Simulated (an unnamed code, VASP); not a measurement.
# Two plane-wave programs on PbSe

```
CELL_PARAMETERS angstrom
2.15488 -6.13395 0.00000
2.15488 6.13395 0.00000
0.00000 0.00000 4.45049
ATOMIC_POSITIONS crystal
Pb 0.63176 0.36824 0.75000
Pb 0.36824 0.63176 0.25000
Se 0.86129 0.13871 0.75000
Se 0.13871 0.86129 0.25000
```

Alike in both runs: task single point; functional PBEsol; k mesh 6 × 6 × 6; no spin polarisation.

|  | VASP | unnamed code |
| --- | --- | --- |
| version | VASP 6.6.1 | unnamed code |
| potentials or method | VASP PAW PBE potentials, release 64 (Pb_d, Se), cutoff 520 eV | plane waves, PAW |
| occupations | fermi-dirac, width 0.1 eV | fermi-dirac |
| valence electrons in the cell | 40 | 60 |

|  | VASP | unnamed code | unnamed code less VASP |
| --- | --- | --- | --- |
| pressure (GPa) | -1.7 | -1.7 | -0.02 |
| traceless stress, the component that is largest in VASP (GPa) | 0.30 | 0.28 | -0.023 |

VASP's potentials were made for PBE, not for PBEsol. VASP's potentials hold 40 valence electrons a cell and the unnamed code's 60, so a difference there can come from the potentials and not from the codes.

Neither program's run includes spin-orbit coupling.
